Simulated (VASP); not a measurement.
# BeTe (F-43m) in VASP: settings compared

The runs below take BeTe through vibrations by perturbation theory, elastic constants, with PBE, LDA.

Program: VASP 6.6.1. These are calculated values, not measurements. Logs are shortened: lines on timing, memory, paths and dates and some standing lists are left out, and cuts for length are marked.

### 1 The cell of the first run

Symmetry: F-43m, No. 216, cubic system. The conventional cell has a = 5.540 Å, b = 5.540 Å, c = 5.540 Å, α = 90.00°, β = 90.00°, γ = 90.00°. Te (site symmetry -43m) has 4 Be at 2.40 Å within 3.2 Å. Be (site symmetry -43m) has 4 Te at 2.40 Å within 3.2 Å.

### 2 Vibrations by perturbation theory, PBE

The input, INCAR:

```
SYSTEM = BeTe
  PREC = Accurate
  ENCUT = 520
  EDIFF = 1E-8
  ISMEAR = -1
  SIGMA = 0.05
  LREAL = .False.
  LASPH = .True.
  NELM = 80
  ALGO = Normal
  ISIF = 2
  LWAVE = .False.
  LCHARG = .False.
  GGA = PE
  IBRION = 8
  NSW = 1
```

The input, KPOINTS:

```
regular mesh
0
Gamma
  6 6 6
  0 0 0
```

The input, POSCAR:

```
BeTe
1.0
    0.0000000000      2.7700000000      2.7700000000
    2.7700000000      0.0000000000      2.7700000000
    2.7700000000      2.7700000000      0.0000000000
Te Be
1 1
Direct
    0.7500000000      0.7500000000      0.7500000000
    0.0000000000      0.0000000000      0.0000000000
```

Potentials or basis: VASP PAW PBE potentials, release 64 (Te, Be).

Launch:

```sh
> cat potpaw_PBE.64/Te/POTCAR potpaw_PBE.64/Be/POTCAR > POTCAR
> mpirun -np 1 vasp_std > vasp.out
```

OUTCAR:

```text
SYSTEM = BeTe
   PREC = Accurate
   ENCUT = 520
   EDIFF = 1E-8
   ISMEAR = -1
   LREAL = .False.
   LASPH = .True.
   NELM = 80
   ISIF = 2
   GGA = PE
   IBRION = 8
   NSW = 1

 ion  position               nearest neighbor table
   1  0.750  0.750  0.750-   2 2.40   2 2.40   2 2.40   2 2.40
   2  0.000  0.000  0.000-   1 2.40   1 2.40   1 2.40   1 2.40

  LATTYP: Found a face centered cubic cell.
 ALAT       =     5.5400000000

  Lattice vectors:

 A1 = (   0.0000000000,   2.7700000000,   2.7700000000)
 A2 = (   2.7700000000,   0.0000000000,   2.7700000000)
 A3 = (   2.7700000000,   2.7700000000,   0.0000000000)

Analysis of symmetry for initial positions (statically):
=====================================================================
 Subroutine PRICEL returns:
 Original cell was already a primitive cell.

 Routine SETGRP: Setting up the symmetry group for a
 face centered cubic supercell.

 Subroutine GETGRP returns: Found 24 space group operations
 (whereof 24 operations were pure point group operations)
 out of a pool of 48 trial point group operations.

The static configuration has the point symmetry T_d .

Analysis of symmetry for dynamics (positions and initial velocities):
=====================================================================
 Subroutine PRICEL returns:
 Original cell was already a primitive cell.

 Routine SETGRP: Setting up the symmetry group for a
 face centered cubic supercell.

 Subroutine GETGRP returns: Found 24 space group operations
 (whereof 24 operations were pure point group operations)
 out of a pool of 48 trial point group operations.

The dynamic configuration has the point symmetry T_d .

 Subroutine INISYM returns: Found 24 space group operations
 (whereof 24 operations are pure point group operations),
 and found     1 'primitive' translations

----------------------------------------------------------------------------------------
[... 325 lines left out ...]
  external PRESSURE =      45.0304843 kB  Pullay stress =       0.0000000 kB

 VOLUME and BASIS-vectors are now :
 -----------------------------------------------------------------------------
  energy-cutoff  :      520.00
  volume of cell :       42.51
      direct lattice vectors                 reciprocal lattice vectors
     0.000000000  2.770000000  2.770000000    -0.180505415  0.180505415  0.180505415
     2.770000000  0.000000000  2.770000000     0.180505415 -0.180505415  0.180505415
     2.770000000  2.770000000  0.000000000     0.180505415  0.180505415 -0.180505415

 POSITION                                       TOTAL-FORCE (eV/Angst)
 -----------------------------------------------------------------------------------
      4.15500      4.15500      4.15500        -0.000000      0.000000     -0.000000
      0.00000      0.00000      0.00000         0.000000     -0.000000      0.000000
 -----------------------------------------------------------------------------------
    total drift:                               -0.000000     -0.000000     -0.000000

  FREE ENERGIE OF THE ION-ELECTRON SYSTEM (eV)
  ---------------------------------------------------
  free  energy   TOTEN  =        -7.5783937064 eV

  energy  without entropy=       -7.5783937059  energy(sigma->0) =       -7.57839371

[... ionic steps 2 to 3 ...]

--------------------------------------- Ionic step        4  -------------------------------------------

------------------------ aborting loop because EDIFF is reached ----------------------------------------

[... ionic steps 5 to 6 ...]

--------------------------------------- Ionic step        7  -------------------------------------------

 Free energy of the ion-electron system (eV)
  ---------------------------------------------------
  ---------------------------------------------------
  free energy    TOTEN  =        -0.00881430 eV

  energy without entropy =       -0.00881430

------------------------ aborting loop because EDIFF is reached ----------------------------------------

 INTERNAL STRAIN TENSOR  FOR ION    2  DIRECTION 1   (eV/Angst):
 -----------------------------------------------------------------------------
     0.00969  0.00000  0.00000
     0.00000 -0.00552 -6.05461
     0.00000 -6.05461 -0.00552

 INTERNAL STRAIN TENSOR FOR ION    2 for displacements in x,y,z  (eV/Angst):
          X           Y           Z          XY          YZ          ZX
  --------------------------------------------------------------------------------
  x     0.00000    -0.00000    -0.00000     0.00000    -6.05461     0.00000
  y     0.00000    -0.00000     0.00000     0.00000     0.00000    -6.05461
  z    -0.00000    -0.00000     0.00000    -6.05461     0.00000     0.00000

 SECOND DERIVATIVES (NOT SYMMETRIZED)
 ------------------------------------
               1X          1Y          1Z          2X          2Y          2Z
  1X    -7.737360    0.000000    0.000000    7.737360    0.000000    0.000000
  1Y     0.000000   -7.737360    0.000000    0.000000    7.737360    0.000000
  1Z     0.000000    0.000000   -7.737360    0.000000    0.000000    7.737360
  2X     7.741255    0.000000    0.000000   -7.741255    0.000000    0.000000
  2Y     0.000000    7.741255    0.000000    0.000000   -7.741255    0.000000
  2Z     0.000000    0.000000    7.741255    0.000000    0.000000   -7.741255

 Eigenvectors and eigenvalues of the dynamical matrix
 ----------------------------------------------------

   1 f  =   14.991158 THz    94.192224 2PiTHz  500.051208 cm-1    61.998420 meV
             X         Y         Z           dx          dy          dz
      4.155000  4.155000  4.155000    -0.256795    0.000000    0.000000
      0.000000  0.000000  0.000000     0.966466    0.000000    0.000000
[... 21 lines left out ...]
   6 f/i=    0.000936 THz     0.005883 2PiTHz    0.031230 cm-1     0.003872 meV
             X         Y         Z           dx          dy          dz
      4.155000  4.155000  4.155000     0.000000    0.000000    0.966466
      0.000000  0.000000  0.000000     0.000000    0.000000    0.256795

--------------------------------------------------------------------------------------------------------

 ELASTIC MODULI CONTR FROM IONIC RELAXATION (kBar)
 Direction    XX          YY          ZZ          XY          YZ          ZX
 --------------------------------------------------------------------------------
 XX          -0.0000      0.0000      0.0000     -0.0000      0.0000     -0.0000
 YY           0.0000     -0.0000      0.0000     -0.0000     -0.0000      0.0000
 ZZ           0.0000      0.0000     -0.0000      0.0000     -0.0000     -0.0000
 XY          -0.0000     -0.0000      0.0000   -170.8359      0.0000      0.0000
 YZ           0.0000     -0.0000     -0.0000      0.0000   -170.8359      0.0000
 ZX          -0.0000      0.0000     -0.0000      0.0000      0.0000   -170.8359
 --------------------------------------------------------------------------------
```

stdout:

```text
POSCAR found type information on POSCAR TeBe
 POSCAR found :  2 types and       2 ions
 scaLAPACK will be used
 LDA part: xc-table for (Slater+PW92), standard interpolation
 POSCAR, INCAR and KPOINTS ok, starting setup
 FFT: planning ... GRIDC
 FFT: planning ... GRID_SOFT
 FFT: planning ... GRID
 WAVECAR not read
 entering main loop
 Linear response reoptimize wavefunctions to high precision
 Linear response DOF=           2
 Linear response progress:
 first order change of Fermi-energy   0.22868E-03
 force on displaced ion       1 direction 1 :  -7.737  -0.000  -0.000
 Linear response progress:
 first order change of Fermi-energy   0.63094E-04
 force on displaced ion       2 direction 1 :  -7.741   0.000   0.000
 Linear response finished
```

It took 54 s on 1 thread of AMD EPYC 7R13 (Zen 3), shared host; peak memory 0.18 GiB.

Results:

* Highest phonon frequency at Γ, LO-TO splitting left out: 500 cm⁻¹

Phonon frequencies in cm⁻¹ (negative: imaginary):
| q point | frequencies |
| --- | --- |
| (0.000, 0.000, 0.000) | 0 0 0 500 500 500 |

Caveat: the cell wasn't relaxed at this level first, which shifts response properties; spin-orbit coupling is left out, which moves the levels of the heavy elements.

### 3 Elastic constants, LDA

The input, INCAR:

```
PREC = Accurate
ENCUT = 600
EDIFF = 1E-8
ISMEAR = 0
SIGMA = 0.01
LREAL = F
LASPH = T
NELM = 100
ALGO = Normal
ISIF = 3
LWAVE = F
LCHARG = F
NBANDS = 11
IBRION = 6
NFREE = 2
POTIM = 0.015
NSW = 1
```

The input, KPOINTS:

```
regular mesh
0
Gamma
  7 7 7
```

POSCAR is that of step 2.

Potentials or basis: VASP PAW LDA potentials, release 64 (Te, Be).

Launch:

```sh
> cat potpaw_LDA.64/Te/POTCAR potpaw_LDA.64/Be/POTCAR > POTCAR
> mpirun -np 1 vasp_std > vasp.out
```

OUTCAR:

```text
PREC = Accurate
   ENCUT = 600
   EDIFF = 1E-8
   ISMEAR = 0
   LREAL = F
   LASPH = T
   NELM = 100
   ISIF = 3
   IBRION = 6
   NFREE = 2
   POTIM = 0.015
   NSW = 1

 ion  position               nearest neighbor table
   1  0.750  0.750  0.750-   2 2.40   2 2.40   2 2.40   2 2.40
   2  0.000  0.000  0.000-   1 2.40   1 2.40   1 2.40   1 2.40

  LATTYP: Found a face centered cubic cell.
 ALAT       =     5.5400000000

  Lattice vectors:

 A1 = (   0.0000000000,   2.7700000000,   2.7700000000)
 A2 = (   2.7700000000,   0.0000000000,   2.7700000000)
 A3 = (   2.7700000000,   2.7700000000,   0.0000000000)

Analysis of symmetry for initial positions (statically):
=====================================================================
 Subroutine PRICEL returns:
 Original cell was already a primitive cell.

 Routine SETGRP: Setting up the symmetry group for a
 face centered cubic supercell.

 Subroutine GETGRP returns: Found 24 space group operations
 (whereof 24 operations were pure point group operations)
 out of a pool of 48 trial point group operations.

The static configuration has the point symmetry T_d .

Analysis of symmetry for dynamics (positions and initial velocities):
=====================================================================
 Subroutine PRICEL returns:
 Original cell was already a primitive cell.

 Routine SETGRP: Setting up the symmetry group for a
 face centered cubic supercell.

 Subroutine GETGRP returns: Found 24 space group operations
[... 692 lines left out ...]
  external PRESSURE =       8.0682398 kB  Pullay stress =       0.0000000 kB
[... 17 lines left out ...]
  FREE ENERGIE OF THE ION-ELECTRON SYSTEM (eV)
  ---------------------------------------------------
  free  energy   TOTEN  =        -8.7230618966 eV

  energy  without entropy=       -8.7230618966  energy(sigma->0) =       -8.72306190

 INTERNAL STRAIN TENSORS FROM STRAINED CELLS
 ============================================

 INTERNAL STRAIN TENSOR FOR ION    1 for displacements in x,y,z  (eV/Angst):
          X           Y           Z          XY          YZ          ZX
  --------------------------------------------------------------------------------
  x    -0.00000    -0.00000    -0.00000     0.00000     5.55665     0.00000
  y     0.00000     0.00000    -0.00000     0.00000    -0.00000     5.55661
  z    -0.00000    -0.00000    -0.00000     5.55596    -0.00000     0.00000

 INTERNAL STRAIN TENSORS FROM DISPLACED ATOMS
 ============================================

 INTERNAL STRAIN TENSOR FOR ION    1 for displacements in x,y,z  (eV/Angst):
          X           Y           Z          XY          YZ          ZX
  --------------------------------------------------------------------------------
  x     0.00000     0.00000     0.00000     0.00000     5.55581     0.00000
  y     0.00000     0.00000     0.00000     0.00000     0.00000     5.55581
  z     0.00000     0.00000     0.00000     5.55581     0.00000     0.00000

 INTERNAL STRAIN TENSOR FOR ION    2 for displacements in x,y,z  (eV/Angst):
          X           Y           Z          XY          YZ          ZX
  --------------------------------------------------------------------------------
  x     0.00000     0.00000     0.00000     0.00000    -5.55703     0.00000
  y     0.00000     0.00000     0.00000     0.00000     0.00000    -5.55703
  z     0.00000     0.00000     0.00000    -5.55703     0.00000     0.00000

 Eigenvectors and eigenvalues of the dynamical matrix
 ----------------------------------------------------

   1 f  =   14.660325 THz    92.113536 2PiTHz  489.015790 cm-1    60.630203 meV
             X         Y         Z           dx          dy          dz
      4.155000  4.155000  4.155000     0.093234    0.239356    0.000000
      0.000000  0.000000  0.000000    -0.350777   -0.900540    0.000000
[... 21 lines left out ...]
   6 f/i=    0.000273 THz     0.001716 2PiTHz    0.009110 cm-1     0.001129 meV
             X         Y         Z           dx          dy          dz
      4.155000  4.155000  4.155000     0.035768    0.242088    0.934949
      0.000000  0.000000  0.000000     0.009507    0.064345    0.248502

--------------------------------------------------------------------------------------------------------

 ELASTIC MODULI CONTR FROM IONIC RELAXATION (kBar)
 Direction    XX          YY          ZZ          XY          YZ          ZX
 --------------------------------------------------------------------------------
 XX           0.0000      0.0000      0.0000      0.0000      0.0000      0.0000
 YY           0.0000      0.0000      0.0000      0.0000      0.0000      0.0000
 ZZ           0.0000      0.0000      0.0000      0.0000      0.0000      0.0000
 XY           0.0000      0.0000      0.0000   -157.1773     -0.0000      0.0000
 YZ           0.0000      0.0000      0.0000     -0.0000   -157.1773      0.0000
 ZX           0.0000      0.0000      0.0000      0.0000      0.0000   -157.1773
 --------------------------------------------------------------------------------

 TOTAL ELASTIC MODULI (kBar)
 Direction    XX          YY          ZZ          XY          YZ          ZX
 --------------------------------------------------------------------------------
 XX        1082.1129    451.5103    451.5103      0.0000      0.0000      0.0000
 YY         451.5103   1082.1129    451.5103      0.0000     -0.0000      0.0000
 ZZ         451.5103    451.5103   1082.1129     -0.0000      0.0000     -0.0000
 XY           0.0000      0.0000     -0.0000    540.7935     -0.0000      0.0000
 YZ           0.0000     -0.0000      0.0000     -0.0000    540.7935      0.0000
 ZX           0.0000      0.0000     -0.0000      0.0000      0.0000    540.7935
 --------------------------------------------------------------------------------
```

OSZICAR:

```text
N       E                     dE             d eps       ncg     rms          rms(c)
DAV:   1     0.195202197551E+02    0.19520E+02   -0.35864E+03   440   0.671E+02
DAV:   2    -0.783234200208E+01   -0.27353E+02   -0.26357E+02   591   0.917E+01
[... 179 lines left out ...]
DAV:   1    -0.872313317697E+01   -0.71271E-04   -0.11397E-01  1420   0.179E+00    0.170E-01
DAV:   2    -0.872312155211E+01    0.11625E-04   -0.14599E-03  1759   0.231E-01    0.461E-02
DAV:   3    -0.872306556599E+01    0.55986E-04   -0.92163E-05  1555   0.498E-02    0.178E-02
DAV:   4    -0.872306157253E+01    0.39935E-05   -0.27858E-05  1708   0.273E-02    0.462E-03
DAV:   5    -0.872306191166E+01   -0.33913E-06   -0.24276E-06  1558   0.913E-03    0.357E-03
DAV:   6    -0.872306189617E+01    0.15498E-07   -0.61666E-08  1743   0.155E-03    0.197E-03
DAV:   7    -0.872306189657E+01   -0.40200E-09   -0.66088E-09   961   0.511E-04
  17 F= -.87230619E+01 E0= -.87230619E+01  d E =-.543119E-26
```

Run time: 3.6 min. Hardware: 1 thread of Intel Xeon 6975P-C, shared host; peak memory 0.23 GiB.

Results:

- Elastic constants C11, C12, C44: 109, 46, 54 GPa
- Voigt bulk modulus: 67 GPa
- Highest phonon frequency at Γ, LO-TO splitting left out: 489 cm⁻¹

Phonon frequencies in cm⁻¹ (negative: imaginary):
```csv
q point,frequencies
"(0.000, 0.000, 0.000)",0 0 0 489 489 489
```

Elastic tensor in Voigt notation (GPa, in the Cartesian axes of the cell as first typed):
```
109  46  46   0   0   0
 46 109  46   0   0   0
 46  46 109   0   0   0
  0   0   0  54   0   0
  0   0   0   0  54   0
  0   0   0   0   0  54
```

Clamped-ion elastic tensor (GPa):
```
109  46  46   0   0   0
 46 109  46   0   0   0
 46  46 109   0   0   0
  0   0   0  70   0   0
  0   0   0   0  70   0
  0   0   0   0   0  70
```

Pressure term: the cell is under a pressure of 0.80 GPa, the mean of the first three numbers on the first "in kB" line of OUTCAR. With IBRION = 6, VASP's tables follow a convention in which the nine constants of the upper-left block (C11, C12, …, C33) lack the cell's pressure, while stability, moduli and sound speeds follow from the slopes of stress against strain, which include it. So 0.80 GPa was added to those nine, and the others, such as C44, are unchanged. That makes C11 109 GPa in place of 108, and the Voigt bulk modulus 67 GPa in place of 66. The table in the OUTCAR excerpt is as VASP printed it.

Caveat: spin-orbit coupling is left out, which moves the levels of the heavy elements.

(Continued in part 2 of 2.)
